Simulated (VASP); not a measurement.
# SrB2Te4 (I422) in VASP: further runs

The runs below take SrB2Te4 through single point, with PBE.

Everything below comes from runs of VASP 6.6.1. Logs are shortened: lines on timing, memory, paths and dates and some standing lists are left out, and cuts for length are marked.

## Step 1: The cell of the first run

The structure is tetragonal, space group I422 (No. 97). Conventional cell: a = 7.828 Å, b = 7.828 Å, c = 6.336 Å, α = 90.00°, β = 90.00°, γ = 90.00°. Within 4.3 Å of Sr (site symmetry 422) lie 8 Te at 3.30 Å and 4 B at 3.91 Å. Within 3.3 Å of B (site symmetry 222) lie 4 Te at 2.48 Å and 2 B at 3.17 Å. Te (site symmetry 2) has 2 B at 2.48 Å and 2 Sr at 3.30 Å within 3.4 Å.

## Step 2: Single point, PBE

INCAR

```
ALGO = Normal
EDIFF = 1E-6
ENCUT = 500
GGA = PE
GGA_COMPAT = False
ISIF = 2
ISMEAR = 0
LASPH = True
LCHARG = False
LREAL = False
LWAVE = False
NBANDS = 29
NELM = 120
PREC = Accurate
SIGMA = 0.1
```

KPOINTS

```
k-points
0
Gamma
  4 4 4
```

POSCAR

```
SrB2Te4
1.0
   -3.9140993161      3.9140993161      3.1682445471
    3.9140993161     -3.9140993161      3.1682445471
    3.9140993161      3.9140993161     -3.1682445471
Sr B Te
1 2 4
Direct
    0.0000000000      0.0000000000      0.0000000000
    0.5000000000      0.0000000000      0.5000000000
    0.0000000000      0.5000000000      0.5000000000
    0.9222824400      0.4222824400      0.8445648800
    0.0777175600      0.9222824400      0.5000000000
    0.4222824400      0.5777175600      0.5000000000
    0.5777175600      0.0777175600      0.1554351200
```

Potentials or basis: VASP PAW PBE potentials, release 64 (Sr_sv, B, Te).

Run with:

```sh
> cat potpaw_PBE.64/Sr_sv/POTCAR potpaw_PBE.64/B/POTCAR potpaw_PBE.64/Te/POTCAR > POTCAR
> mpirun -np 1 vasp_std > vasp.out
```

OUTCAR:

```text
EDIFF = 1E-6
   ENCUT = 500
   GGA = PE
   ISIF = 2
   ISMEAR = 0
   LASPH = True
   LREAL = False
   NELM = 120
   PREC = Accurate

 ion  position               nearest neighbor table
   1  0.000  0.000  0.000-   7 3.30   4 3.30   6 3.30   5 3.30   5 3.30   6 3.30   4 3.30   7 3.30

   2  0.500  0.000  0.500-   5 2.48   4 2.48   7 2.48   6 2.48
   3  0.000  0.500  0.500-   6 2.48   4 2.48   7 2.48   5 2.48
   4  0.922  0.422  0.845-   2 2.48   3 2.48   1 3.30   1 3.30   7 3.61   7 3.61
   5  0.078  0.922  0.500-   2 2.48   3 2.48   1 3.30   1 3.30   6 3.61   6 3.61
   6  0.422  0.578  0.500-   3 2.48   2 2.48   1 3.30   1 3.30   5 3.61   5 3.61
   7  0.578  0.078  0.155-   2 2.48   3 2.48   1 3.30   1 3.30   4 3.61   4 3.61

  LATTYP: Found a body centered tetragonal cell.
 ALAT       =     7.8281986322
 C/A-ratio  =     0.8094440869

  Lattice vectors:

 A1 = (  -3.9140993161,   3.9140993161,   3.1682445471)
 A2 = (   3.9140993161,  -3.9140993161,   3.1682445471)
 A3 = (   3.9140993161,   3.9140993161,  -3.1682445471)

Analysis of symmetry for initial positions (statically):
=====================================================================
 Subroutine PRICEL returns:
 Original cell was already a primitive cell.

 Routine SETGRP: Setting up the symmetry group for a
 body centered tetragonal supercell.

 Subroutine GETGRP returns: Found  8 space group operations
 (whereof  8 operations were pure point group operations)
 out of a pool of 16 trial point group operations.

The static configuration has the point symmetry D_4 .

Analysis of symmetry for dynamics (positions and initial velocities):
=====================================================================
 Subroutine PRICEL returns:
 Original cell was already a primitive cell.

 Routine SETGRP: Setting up the symmetry group for a
 body centered tetragonal supercell.

 Subroutine GETGRP returns: Found  8 space group operations
 (whereof  8 operations were pure point group operations)
 out of a pool of 16 trial point group operations.

The dynamic configuration has the point symmetry D_4 .

 Subroutine INISYM returns: Found  8 space group operations
 (whereof  8 operations are pure point group operations),
 and found     1 'primitive' translations

----------------------------------------------------------------------------------------

                                     Primitive cell

  volume of cell :     194.1522

  direct lattice vectors                    reciprocal lattice vectors
    -3.914099316  3.914099316  3.168244547     0.000000000  0.127743309  0.157816101
     3.914099316 -3.914099316  3.168244547     0.127743309  0.000000000  0.157816101
     3.914099316  3.914099316 -3.168244547     0.127743309  0.127743309  0.000000000

  length of vectors
     6.377940139  6.377940139  6.377940139     0.203037619  0.203037619  0.180656321

  position of ions in fractional coordinates (direct lattice)
     0.000000000  0.000000000  0.000000000
     0.500000000  0.000000000  0.500000000
     0.000000000  0.500000000  0.500000000
     0.922282440  0.422282440  0.844564880
     0.077717560  0.922282440  0.500000000
     0.422282440  0.577717560  0.500000000
     0.577717560  0.077717560  0.155435120

  ion indices of the primitive-cell ions
   primitive index   ion index
                 1           1
                 2           2
                 3           3
                 4           4
                 5           5
                 6           6
                 7           7

----------------------------------------------------------------------------------------

 KPOINTS: k-points

Automatic generation of k-mesh.
 Grid dimensions read from file:
 generate k-points for:    4    4    4

 Generating k-lattice:

  Cartesian coordinates                     Fractional coordinates (reciprocal lattice)
     0.000000000  0.031935827  0.039454025     0.250000000  0.000000000  0.000000000
     0.031935827  0.000000000  0.039454025     0.000000000  0.250000000  0.000000000
     0.031935827  0.031935827  0.000000000     0.000000000  0.000000000  0.250000000

  Length of vectors
     0.050759405  0.050759405  0.045164080

  Shift w.r.t. Gamma in fractional coordinates (k-lattice)
     0.000000000  0.000000000  0.000000000

 Subroutine IBZKPT returns following result:
 ===========================================

 Found     13 irreducible k-points:

 Following reciprocal coordinates:
            Coordinates               Weight
  0.000000  0.000000  0.000000      1.000000
  0.250000 -0.000000  0.000000      8.000000
  0.500000 -0.000000  0.000000      4.000000
  0.250000  0.250000  0.000000      8.000000
  0.500000  0.250000  0.000000     16.000000
 -0.250000  0.250000  0.000000      4.000000
  0.500000  0.500000  0.000000      2.000000
  0.250000  0.250000  0.250000      2.000000
 -0.250000  0.250000  0.250000      4.000000
  0.500000  0.500000  0.250000      4.000000
 -0.250000  0.500000  0.250000      8.000000
 -0.250000 -0.250000  0.250000      2.000000
  0.500000  0.500000  0.500000      1.000000
   k-points           NKPTS =     13   k-points in BZ     NKDIM =     13   number of bands    NBANDS=     29
   number of dos      NEDOS =    301   number of ions     NIONS =      7
   total plane-waves  NPLWV = 110592
   dimension x,y,z NGX =    48 NGY =   48 NGZ =   48
   dimension x,y,z NGXF=    96 NGYF=   96 NGZF=   96
   ions per type =               1   2   4
   NGX,Y,Z   is equivalent  to a cutoff of  12.51, 12.51, 12.51 a.u.
   NGXF,Y,Z  is equivalent  to a cutoff of  25.02, 25.02, 25.02 a.u.
 SYSTEM =  unknown system
   PREC   = accura    normal or accurate (medium, high low for compatibility)
   ISTART =      0    job   : 0-new  1-cont  2-samecut
   ICHARG =      2    charge: 1-file 2-atom 10-const
   ISPIN  =      1    spin polarized calculation?
   LNONCOLLINEAR =      F non collinear calculations
   LSORBIT =      F    spin-orbit coupling
   LASPH  =      T    aspherical Exc in radial PAW
   ENCUT  =  500.0 eV  36.75 Ry    6.06 a.u.  11.63 11.63 11.63*2*pi/ulx,y,z
   NELM   =    120;   NELMIN=  2; NELMDL= -5     # of ELM steps
   EDIFF  = 0.1E-05   stopping-criterion for ELM
   LREAL  =      F    real-space projection
   EDIFFG = 0.1E-04   stopping-criterion for IOM
   NSW    =      0    number of steps for IOM
   IBRION =     -1    ionic relax: 0-MD 1-quasi-New 2-CG
   NFREE  =      0    steps in history (QN), initial steepest desc. (CG)
   ISIF   =      2    stress and relaxation
   ISYM   =      2    0-nonsym 1-usesym 2-fastsym
   POTIM  = 0.5000    time-step for ionic-motion
   TEBEG  =    0.0;   TEEND  =   0.0 temperature during run
   PSTRESS=    0.0 pullay stress
   NELECT =      40.0000    total number of electrons
   NUPDOWN=      -1.0000    fix difference up-down
   EMIN   =  10.00;   EMAX   =-10.00  energy-range for DOS
   EFERMI =   0.00;   METHOD = LEGACY
   ISMEAR =     0;   SIGMA  =   0.10  broadening in eV -4-tet -1-fermi 0-gaus
   EFERMI_NEDOS =   21; number of points for ismear=-14 and -15
   IALGO  =     38    algorithm
   IMIX   =      4    mixing-type and parameters
     AMIX     =   0.40;   BMIX     =  1.00
     AMIX_MAG =   1.60;   BMIX_MAG =  1.00
  volume/ion in A,a.u.               =      27.74       187.17
  Fermi-wavevector in a.u.,A,eV,Ry     =   0.966898  1.827172 12.719977  0.934892
  Thomas-Fermi vector in A             =   2.096738
   LORBIT       =      0    0 simple, 1 ext, 2 COOP (PROOUT), +10 PAW based schemes
   GGA     = PE    functional components
   LHFCALC =     F    Hartree Fock is set to
   AEXX    =    0.0000 exact exchange contribution
   IVDW    =     0    specifies the selected vdW correction
   LEPSILON=     F    determine dielectric tensor
   LRPA    =     F    only Hartree local field effects (RPA)
 non-spin polarized calculation
 Gauss-broadening in eV      SIGMA  =   0.10
  energy-cutoff  :      500.00
  volume of cell :      194.15
 maximum number of plane-waves:      4967
 NGX is ok and might be reduce to    48

 number of electron      40.0000003 magnetization

 Free energy of the ion-electron system (eV)
  ---------------------------------------------------
  ext. energy  EPLUGINS =         0.00000000
  ---------------------------------------------------
  free energy    TOTEN  =       -28.21796213 eV

  energy without entropy =      -28.21489353  energy(sigma->0) =      -28.21642783

 E-fermi :   4.6065     XC(G=0):  -9.0252

 val. band max:        4.5541976899   @ k =  -0.2500   0.2500   0.0000
 cond. band min:       5.1082940356   @ k =   0.5000   0.5000   0.2500
 fundamental gap:      0.5540963457
 Fermi energy:         4.6065418450

 k-point     1 :       0.0000    0.0000    0.0000
  band No.  band energies     occupation
      1     -30.3919      2.00000
      2     -12.4978      2.00000
      3     -12.4978      2.00000
      4     -12.4439      2.00000
      5      -7.8531      2.00000
      6      -6.1635      2.00000
[... 21 lines left out ...]
     28       8.7280      0.00000
     29       8.8635      0.00000

 k-point     2 :       0.2500   -0.0000    0.0000
  band No.  band energies     occupation
      1     -30.3919      2.00000
      2     -12.5057      2.00000
      3     -12.5012      2.00000
      4     -12.4474      2.00000
      5      -7.5695      2.00000
      6      -6.2908      2.00000
[... 21 lines left out ...]
     28       8.8477      0.00000
     29       9.0048      0.00000

 k-point     3 :       0.5000   -0.0000    0.0000
  band No.  band energies     occupation
      1     -30.3919      2.00000
      2     -12.5109      2.00000
      3     -12.5077      2.00000
      4     -12.4501      2.00000
      5      -6.9082      2.00000
      6      -6.8155      2.00000
[... 286 lines left out ...]
      5      -7.1384      2.00000
      6      -6.5247      2.00000
[... 21 lines left out ...]
     28       8.7060      0.00000
     29       9.2558      0.00000

 k-point    13 :       0.5000    0.5000    0.5000
  band No.  band energies     occupation
      1     -30.3919      2.00000
      2     -12.5192      2.00000
      3     -12.5192      2.00000
      4     -12.4560      2.00000
      5      -6.8940      2.00000
      6      -6.3149      2.00000
[... 21 lines left out ...]
     28       9.2392      0.00000
     29       9.2640      0.00000

------------------------ aborting loop because EDIFF is reached ----------------------------------------

  FORCE on cell =-STRESS in cart. coord.  units (eV):
  Direction    XX          YY          ZZ          XY          YZ          ZX
  --------------------------------------------------------------------------------------
  -------------------------------------------------------------------------------------
  Total       -2.9336396     -2.9336396     -7.0538283      0.0000000      0.0000000      0.0000000
  in kB      -24.2088953    -24.2088953    -58.2093968      0.0000000      0.0000000      0.0000000
  external PRESSURE =     -35.5423958 kB  Pullay stress =       0.0000000 kB

 VOLUME and BASIS-vectors are now :
 -----------------------------------------------------------------------------
  energy-cutoff  :      500.00
  volume of cell :      194.15
      direct lattice vectors                 reciprocal lattice vectors
    -3.914099316  3.914099316  3.168244547     0.000000000  0.127743309  0.157816101
     3.914099316 -3.914099316  3.168244547     0.127743309  0.000000000  0.157816101
     3.914099316  3.914099316 -3.168244547     0.127743309  0.127743309  0.000000000

 POSITION                                       TOTAL-FORCE (eV/Angst)
 -----------------------------------------------------------------------------------
      0.00000      0.00000      0.00000         0.000000     -0.000000      0.000000
      0.00000      3.91410      0.00000         0.000000      0.000000      0.000000
      3.91410      0.00000      0.00000         0.000000      0.000000      0.000000
      1.34866      5.26276      1.58412        -1.409486     -1.409486      0.000000
      5.26276     -1.34866      1.58412        -1.409486      1.409486     -0.000000
      2.56544      1.34866      1.58412         1.409486     -1.409486     -0.000000
     -1.34866      2.56544      1.58412         1.409486      1.409486     -0.000000
 -----------------------------------------------------------------------------------
    total drift:                                0.000000     -0.000000     -0.000000

  FREE ENERGIE OF THE ION-ELECTRON SYSTEM (eV)
  ---------------------------------------------------
  free  energy   TOTEN  =       -28.2179621257 eV

  energy  without entropy=      -28.2148935342  energy(sigma->0) =      -28.21642783
```

Run time: 2.3 min. Hardware: 1 thread of Intel Xeon 8259CL, shared host; peak memory 0.35 GiB.

Results:

| Quantity | Value |
| --- | --- |
| Free energy | -28.2180 eV |
| Pressure | -3.6 GPa |
| Largest force | 1.993 eV/Å |
| Band gap on the k mesh | zero (bands 20 and 21 overlap by 0.29 eV) |

Forces on the atoms (eV/Å):
```
Sr   0.000  0.000  0.000
B    0.000  0.000  0.000
B    0.000  0.000  0.000
Te  -1.409 -1.409  0.000
Te  -1.409  1.409  0.000
Te   1.409 -1.409  0.000
Te   1.409  1.409  0.000
```

Caveat: the cell stands under tension; semilocal functionals underestimate gaps, and a narrow one can read as zero; spin-orbit coupling is left out, which moves the levels of the heavy elements; forces of over 1 eV/Å act on the atoms, so gaps and moduli don't describe the material at rest.

(Part 1 of 2 ends here.)

The gap in the log of VASP goes by the Fermi energy; the results here count the filled bands.